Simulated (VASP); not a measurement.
# AcSb (Pm-3m) in VASP: a series of runs, part 2 of 2

VASP 6.6.1.

### Step 4. Single point, PBE (34.37 Å³/atom)

This run uses another cell than the first one, of 34.37 Å³/atom.

Contents of INCAR:

```
PREC     = Accurate       # precision mode
ENCUT    = 500            # plane-wave cutoff, eV
EDIFF    = 1E-6           # SCF threshold, eV
ISMEAR   = 0              # smearing method
SIGMA    = 0.05           # smearing width, eV
LREAL    = F              # projectors in reciprocal space
LASPH    = T              # aspherical terms in the spheres
NELM     = 200            # most SCF steps
ALGO     = Normal         # electronic algorithm
ISIF     = 2              # what is computed and relaxed
LWAVE    = F              # write WAVECAR
LCHARG   = F              # write CHGCAR
GGA      = PE             # functional
NBANDS   = 15             # bands
GGA_COMPAT= F            
LMAXMIX  = 6              # l up to which the mixer works
```

Contents of KPOINTS:

```
Automatic mesh
0
Gamma
  8 8 8
```

Contents of POSCAR:

```
AcSb
1.0
    4.0965768689      0.0000000000      0.0000000000
    0.0000000000      4.0965768689      0.0000000000
    0.0000000000      0.0000000000      4.0965768689
Ac Sb
1 1
Direct
    0.0000000000      0.0000000000      0.0000000000
    0.5000000000      0.5000000000      0.5000000000
```

Potentials or basis: VASP PAW PBE potentials, release 64 (Ac, Sb).

Command:

```
> cat potpaw_PBE.64/Ac/POTCAR potpaw_PBE.64/Sb/POTCAR > POTCAR
> mpirun -np 1 vasp_std > vasp.out
```

OUTCAR:

```text
PREC = Accurate
   ENCUT = 500
   EDIFF = 1E-6
   ISMEAR = 0
   LREAL = F
   LASPH = T
   NELM = 200
   ISIF = 2
   GGA = PE

 ion  position               nearest neighbor table
   1  0.000  0.000  0.000-   2 3.55   2 3.55   2 3.55   2 3.55   2 3.55   2 3.55   2 3.55   2 3.55

   2  0.500  0.500  0.500-   1 3.55   1 3.55   1 3.55   1 3.55   1 3.55   1 3.55   1 3.55   1 3.55

  LATTYP: Found a simple cubic cell.
 ALAT       =     4.0965768689

  Lattice vectors:

 A1 = (   4.0965768689,   0.0000000000,   0.0000000000)
 A2 = (   0.0000000000,   4.0965768689,   0.0000000000)
 A3 = (   0.0000000000,   0.0000000000,   4.0965768689)

Analysis of symmetry for initial positions (statically):
=====================================================================
 Subroutine PRICEL returns:
 Original cell was already a primitive cell.

 Routine SETGRP: Setting up the symmetry group for a
 simple cubic supercell.

 Subroutine GETGRP returns: Found 48 space group operations
 (whereof 48 operations were pure point group operations)
 out of a pool of 48 trial point group operations.

The static configuration has the point symmetry O_h .

Analysis of symmetry for dynamics (positions and initial velocities):
=====================================================================
 Subroutine PRICEL returns:
 Original cell was already a primitive cell.

 Routine SETGRP: Setting up the symmetry group for a
 simple cubic supercell.

 Subroutine GETGRP returns: Found 48 space group operations
 (whereof 48 operations were pure point group operations)
 out of a pool of 48 trial point group operations.

The dynamic configuration has the point symmetry O_h .

 Subroutine INISYM returns: Found 48 space group operations
 (whereof 48 operations are pure point group operations),
 and found     1 'primitive' translations

----------------------------------------------------------------------------------------

                                     Primitive cell

  volume of cell :      68.7485

  direct lattice vectors                    reciprocal lattice vectors
     4.096576869  0.000000000  0.000000000     0.244106246  0.000000000  0.000000000
     0.000000000  4.096576869  0.000000000     0.000000000  0.244106246  0.000000000
     0.000000000  0.000000000  4.096576869     0.000000000  0.000000000  0.244106246

  length of vectors
     4.096576869  4.096576869  4.096576869     0.244106246  0.244106246  0.244106246

  position of ions in fractional coordinates (direct lattice)
     0.000000000  0.000000000  0.000000000
     0.500000000  0.500000000  0.500000000

  ion indices of the primitive-cell ions
   primitive index   ion index
                 1           1
                 2           2

----------------------------------------------------------------------------------------

 KPOINTS: Automatic mesh

Automatic generation of k-mesh.
 Grid dimensions read from file:
 generate k-points for:    8    8    8

 Generating k-lattice:

  Cartesian coordinates                     Fractional coordinates (reciprocal lattice)
     0.030513281  0.000000000  0.000000000     0.125000000  0.000000000  0.000000000
[... 42 lines left out ...]
   number of dos      NEDOS =    301   number of ions     NIONS =      2
   total plane-waves  NPLWV =  27000
   dimension x,y,z NGX =    30 NGY =   30 NGZ =   30
   dimension x,y,z NGXF=    60 NGYF=   60 NGZF=   60
   ions per type =               1   1
   NGX,Y,Z   is equivalent  to a cutoff of  12.17, 12.17, 12.17 a.u.
   NGXF,Y,Z  is equivalent  to a cutoff of  24.35, 24.35, 24.35 a.u.
 SYSTEM =  unknown system
   PREC   = accura    normal or accurate (medium, high low for compatibility)
   ISTART =      0    job   : 0-new  1-cont  2-samecut
   ICHARG =      2    charge: 1-file 2-atom 10-const
   ISPIN  =      1    spin polarized calculation?
   LNONCOLLINEAR =      F non collinear calculations
   LSORBIT =      F    spin-orbit coupling
   LASPH  =      T    aspherical Exc in radial PAW
   ENCUT  =  500.0 eV  36.75 Ry    6.06 a.u.   7.47  7.47  7.47*2*pi/ulx,y,z
   NELM   =    200;   NELMIN=  2; NELMDL= -5     # of ELM steps
   EDIFF  = 0.1E-05   stopping-criterion for ELM
   LREAL  =      F    real-space projection
   EDIFFG = 0.1E-04   stopping-criterion for IOM
   NSW    =      0    number of steps for IOM
   IBRION =     -1    ionic relax: 0-MD 1-quasi-New 2-CG
   NFREE  =      0    steps in history (QN), initial steepest desc. (CG)
   ISIF   =      2    stress and relaxation
   ISYM   =      2    0-nonsym 1-usesym 2-fastsym
   POTIM  = 0.5000    time-step for ionic-motion
   TEBEG  =    0.0;   TEEND  =   0.0 temperature during run
   PSTRESS=    0.0 pullay stress
   NELECT =      16.0000    total number of electrons
   NUPDOWN=      -1.0000    fix difference up-down
   EMIN   =  10.00;   EMAX   =-10.00  energy-range for DOS
   EFERMI =   0.00;   METHOD = LEGACY
   ISMEAR =     0;   SIGMA  =   0.05  broadening in eV -4-tet -1-fermi 0-gaus
   EFERMI_NEDOS =   21; number of points for ismear=-14 and -15
   IALGO  =     38    algorithm
   IMIX   =      4    mixing-type and parameters
     AMIX     =   0.40;   BMIX     =  1.00
     AMIX_MAG =   1.60;   BMIX_MAG =  1.00
  volume/ion in A,a.u.               =      34.37       231.97
  Fermi-wavevector in a.u.,A,eV,Ry     =   1.006994  1.902943 13.796820  1.014038
  Thomas-Fermi vector in A             =   2.139772
   LORBIT       =      0    0 simple, 1 ext, 2 COOP (PROOUT), +10 PAW based schemes
   GGA     = PE    functional components
   LHFCALC =     F    Hartree Fock is set to
   AEXX    =    0.0000 exact exchange contribution
   IVDW    =     0    specifies the selected vdW correction
   LEPSILON=     F    determine dielectric tensor
   LRPA    =     F    only Hartree local field effects (RPA)
 non-spin polarized calculation
 Gauss-broadening in eV      SIGMA  =   0.05
  energy-cutoff  :      500.00
  volume of cell :       68.75
 maximum number of plane-waves:      1775
 NGX is ok and might be reduce to    30
   NGX = 15   NGY = 15   NGZ = 15

 number of electron      15.9999998 magnetization

 Free energy of the ion-electron system (eV)
  ---------------------------------------------------
  ext. energy  EPLUGINS =         0.00000000
  ---------------------------------------------------
  free energy    TOTEN  =       -10.11701637 eV

  energy without entropy =      -10.11532200  energy(sigma->0) =      -10.11616918

 E-fermi :   7.1600     XC(G=0):  -9.8314

 val. band max:        7.1120433770   @ k =   0.1250   0.1250   0.0000
 cond. band min:       7.1621079376   @ k =   0.3750   0.0000   0.0000
 fundamental gap:      0.0500645606
 Fermi energy:         7.1599761333

 k-point     1 :       0.0000    0.0000    0.0000
  band No.  band energies     occupation
      1     -28.4662      2.00000
      2      -7.9912      2.00000
      3      -7.9912      2.00000
      4      -7.9912      2.00000
      5      -2.4521      2.00000
      6       6.5428      2.00000
      7       6.5428      2.00000
      8       7.3653      0.00000
      9       7.3653      0.00000
     10       7.3653      0.00000
     11       9.5347      0.00000
     12      11.2672      0.00000
     13      11.2674      0.00000
     14      11.2682      0.00000
[... 401 lines left out ...]
      2      -8.5183      2.00000
      3      -8.4137      2.00000
      4      -7.9563      2.00000
      5      -1.1901      2.00000
      6       4.5836      2.00000
      7       4.9881      2.00000
      8       6.7795      2.00000
      9       7.3751      0.00000
     10       9.4912      0.00000
     11       9.5095      0.00000
     12      10.9959      0.00000
     13      11.0667      0.00000
     14      11.4167      0.00000
     15      12.1632      0.00000

 [... further k-points ...]

------------------------ aborting loop because EDIFF is reached ----------------------------------------

  FORCE on cell =-STRESS in cart. coord.  units (eV):
  Direction    XX          YY          ZZ          XY          YZ          ZX
  --------------------------------------------------------------------------------------
  -------------------------------------------------------------------------------------
  Total        0.0047767      0.0047767      0.0047767      0.0000000     -0.0000000      0.0000000
  in kB        0.1113205      0.1113205      0.1113205      0.0000000     -0.0000000      0.0000000
  external PRESSURE =       0.1113205 kB  Pullay stress =       0.0000000 kB

 VOLUME and BASIS-vectors are now :
 -----------------------------------------------------------------------------
  energy-cutoff  :      500.00
  volume of cell :       68.75
      direct lattice vectors                 reciprocal lattice vectors
     4.096576869  0.000000000  0.000000000     0.244106246  0.000000000  0.000000000
     0.000000000  4.096576869  0.000000000     0.000000000  0.244106246  0.000000000
     0.000000000  0.000000000  4.096576869     0.000000000  0.000000000  0.244106246

 POSITION                                       TOTAL-FORCE (eV/Angst)
 -----------------------------------------------------------------------------------
      0.00000      0.00000      0.00000         0.000000      0.000000      0.000000
      2.04829      2.04829      2.04829         0.000000      0.000000      0.000000
 -----------------------------------------------------------------------------------
    total drift:                               -0.000000     -0.000000     -0.000000

  FREE ENERGIE OF THE ION-ELECTRON SYSTEM (eV)
  ---------------------------------------------------
  free  energy   TOTEN  =       -10.1170163701 eV

  energy  without entropy=      -10.1153219991  energy(sigma->0) =      -10.11616918
```

Run time: 31 s. Hardware: 1 thread of Intel Xeon Platinum 8375C at 2.90GHz (Ice Lake), shared host; peak memory 0.2 GiB.

What came out:

| Property | Result |
| --- | --- |
| Free energy | -10.1170 eV |
| Pressure | 0.0 GPa |
| Band gap on the k mesh | zero (bands 8 and 9 overlap by 0.50 eV) |

Levels at points of the mesh, in eV from the Fermi level:
```
           k point  band 6  band 7  band 8  band 9  band 10  band 11
(0.00, 0.00, 0.00)   -0.62   -0.62    0.21    0.21     0.21     2.37
(0.50, 0.00, 0.00)   -4.31   -0.77   -0.77    0.16     2.64     3.86
(0.50, 0.50, 0.00)   -1.92   -1.92   -0.57    0.59     2.06     2.06
(0.50, 0.50, 0.50)   -3.47   -3.47   -3.47    3.85     3.85     3.85
```

Caveat: spin-orbit coupling is left out, which moves the levels of the heavy elements.

### Step 5. Single point, PBE

This run uses another cell than the first one, of 34.37 Å³/atom.

Contents of INCAR:

```
SYSTEM = AcSb
PREC = Accurate
ENCUT = 500
EDIFF = 1E-6
ISMEAR = 0
SIGMA = 0.05
LREAL = .FALSE.
LASPH = .TRUE.
NELM = 200
ALGO = Normal
ISIF = 2
LWAVE = .FALSE.
LCHARG = .FALSE.
GGA = PE
NBANDS = 15
GGA_COMPAT = .FALSE.
LMAXMIX = 6
```

Contents of KPOINTS:

```
regular mesh
0
G
  8 8 8
  0 0 0
```

POSCAR is that of step 4.

Command:

```
> cat potpaw_PBE.64/Ac/POTCAR potpaw_PBE.64/Sb/POTCAR > POTCAR
> mpirun -np 1 vasp_std > vasp.out
```

It took 31 s on 1 thread of Intel Xeon Platinum 8375C at 2.90GHz (Ice Lake), shared host; peak memory 0.2 GiB.

It converged, with:

| Item | Value |
| --- | --- |
| Free energy | -10.1170 eV |
| Pressure | 0.0 GPa |
| Band gap on the k mesh | zero (bands 8 and 9 overlap by 0.50 eV) |

Levels at points of the mesh, in eV from the Fermi level:
| k point | band 6 | band 7 | band 8 | band 9 | band 10 | band 11 |
| --- | --- | --- | --- | --- | --- | --- |
| (0.00, 0.00, 0.00) | -0.62 | -0.62 | 0.21 | 0.21 | 0.21 | 2.37 |
| (0.50, 0.00, 0.00) | -4.31 | -0.77 | -0.77 | 0.16 | 2.64 | 3.86 |
| (0.50, 0.50, 0.00) | -1.92 | -1.92 | -0.57 | 0.59 | 2.06 | 2.06 |
| (0.50, 0.50, 0.50) | -3.47 | -3.47 | -3.47 | 3.85 | 3.85 | 3.85 |

Caveat: spin-orbit coupling is left out, which moves the levels of the heavy elements.

### Step 6. Overview

| cell | gap on the mesh (eV) | pressure (GPa) |
| --- | --- | --- |
| a = 4.089 Å, 2 atoms | none | 0.3 |
| a = 4.094 Å, 2 atoms | none | 0.1 |
| a = 4.097 Å, 2 atoms | none | 0.0 |

Alike in all rows: task single point; level PBE; potentials or basis VASP PAW PBE potentials, release 64 (Ac, Sb); no spin polarisation; k mesh 8 × 8 × 8; cutoff (eV) 500; smearing gaussian 0.05 eV.

Caveats: spin-orbit coupling is left out, which moves the levels of the heavy elements.

Total energies depend on the potentials used, so only differences within one code and one set of settings carry meaning.

The gap in the log of VASP goes by the Fermi energy; the results here count the filled bands.